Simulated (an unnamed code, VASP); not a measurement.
Ta2SnO7: VASP beside the unnamed code

Contents of INCAR:

```
SYSTEM = Ta2SnO7
PREC     = Accurate       ! precision mode
ENCUT    = 520            ! plane-wave cutoff, eV
EDIFF    = 1E-8           ! SCF threshold, eV
ISMEAR   = -1             ! smearing method
SIGMA    = 0.02           ! smearing width, eV
LREAL    = Auto         
LASPH    = .TRUE.         ! aspherical terms in the spheres
NELM     = 80             ! most SCF steps
ALGO     = Normal         ! electronic algorithm
ISIF     = 2              ! what is computed and relaxed
LWAVE    = .FALSE.        ! write WAVECAR
LCHARG   = .FALSE.        ! write CHGCAR
GGA      = PE             ! functional
LEFG     = .TRUE.       
NBANDS   = 94             ! bands
KPAR     = 4
```

KPOINTS

```
regular mesh
0
G
  5 5 5
  0 0 0
```

POSCAR

```
Ta2SnO7
1.0
    8.5700000000     -2.4325000000      0.0000000000
    8.5700000000      2.4325000000      0.0000000000
   -0.0968259509      0.0000000000      5.5471550127
Ta Sn O
4 2 14
Direct
    0.9295000000      0.4101000000      0.6675000000
    0.5899000000      0.0705000000      0.8325000000
    0.0705000000      0.5899000000      0.3325000000
    0.4101000000      0.9295000000      0.1675000000
    0.7700000000      0.2300000000      0.2500000000
    0.2300000000      0.7700000000      0.7500000000
    0.6080000000      0.3920000000      0.7500000000
    0.3920000000      0.6080000000      0.2500000000
    0.9780000000      0.1720000000      0.5990000000
    0.8280000000      0.0220000000      0.9010000000
    0.0220000000      0.8280000000      0.4010000000
    0.1720000000      0.9780000000      0.0990000000
    0.5570000000      0.6910000000      0.4270000000
    0.3090000000      0.4430000000      0.0730000000
    0.4430000000      0.3090000000      0.5730000000
    0.6910000000      0.5570000000      0.9270000000
    0.1400000000      0.2940000000      0.3420000000
    0.7060000000      0.8600000000      0.1580000000
    0.8600000000      0.7060000000      0.6580000000
    0.2940000000      0.1400000000      0.8420000000
```

Input for the unnamed code:

```yaml
crystal:
  lattice:
    - [8.57, -2.4325, 0.0]
    - [8.57, 2.4325, 0.0]
    - [-0.0968259509, 0.0, 5.5471550127]
  atoms:
    - { symbol: Ta, position: [0.9295, 0.4101, 0.6675] }
    - { symbol: Ta, position: [0.5899, 0.0705, 0.8325] }
    - { symbol: Ta, position: [0.0705, 0.5899, 0.3325] }
    - { symbol: Ta, position: [0.4101, 0.9295, 0.1675] }
    - { symbol: Sn, position: [0.77, 0.23, 0.25] }
    - { symbol: Sn, position: [0.23, 0.77, 0.75] }
    - { symbol: O, position: [0.608, 0.392, 0.75] }
    - { symbol: O, position: [0.392, 0.608, 0.25] }
    - { symbol: O, position: [0.978, 0.172, 0.599] }
    - { symbol: O, position: [0.828, 0.022, 0.901] }
    - { symbol: O, position: [0.022, 0.828, 0.401] }
    - { symbol: O, position: [0.172, 0.978, 0.099] }
    - { symbol: O, position: [0.557, 0.691, 0.427] }
    - { symbol: O, position: [0.309, 0.443, 0.073] }
    - { symbol: O, position: [0.443, 0.309, 0.573] }
    - { symbol: O, position: [0.691, 0.557, 0.927] }
    - { symbol: O, position: [0.14, 0.294, 0.342] }
    - { symbol: O, position: [0.706, 0.86, 0.158] }
    - { symbol: O, position: [0.86, 0.706, 0.658] }
    - { symbol: O, position: [0.294, 0.14, 0.842] }
kpoints:
  mp_grid: { grid: [5, 5, 5] }
scf:
  occupations: { method: fermi_dirac, width: 0.02 }
hamiltonian:
  xc: pbe
  pseudopotentials: { kind: paw }
output:
  forces: true
  stress: true
  populations: true
  efg:
    quadrupole_moments_barn: { Ta: 3.17, Sn: -0.132, O: -0.02558 }
    contact_densities: true
```

Alike in both runs: task electric field gradients; functional PBE; k mesh 5 × 5 × 5; occupations fermi-dirac, width 0.02 eV; no spin polarisation.

|  | VASP | unnamed code |
| --- | --- | --- |
| version | VASP 6.6.1 | unnamed code |
| potentials or method | VASP PAW PBE potentials, release 64 (Ta_pv, Sn_d, O) | plane-wave PAW, scalar-relativistic |
| plane-wave cutoff (eV) | 520 | 420 |
| valence electrons in the cell | 156 | 164 |

|  | VASP | unnamed code | unnamed code less VASP |
| --- | --- | --- | --- |
| pressure (GPa) | 9.7 | 8.9 | -0.85 |
| traceless stress, the component that is largest in VASP (GPa) | 11.29 | 10.97 | -0.326 |
| rms of the force components (eV/Å) | 1.698 | 1.669 | -0.0286 |
| size of Vzz on the site where it differs most (V/Å²) | 245.3 | 275.3 | +30.00 |

Atom by atom the forces differ by 0.096 eV/Å (rms over components). VASP's potentials hold 156 valence electrons a cell and the unnamed code's 164, so a difference there can come from the potentials and not from the codes.

Spin-orbit coupling is off throughout.

Cost of the runs:

- unnamed code: 44 s of wall time on 2 threads of an Arm Neoverse V2, started by `dft run input.yaml --threads 2 --pin off --max-ram 5120MiB --backend cpu --events-out ev --progress --plain --runs-dir out`.

Each run was timed once on a shared host, so it is rough. A time includes anything else that the run computed. The unnamed code was a development build. These times show the scale of the cost.
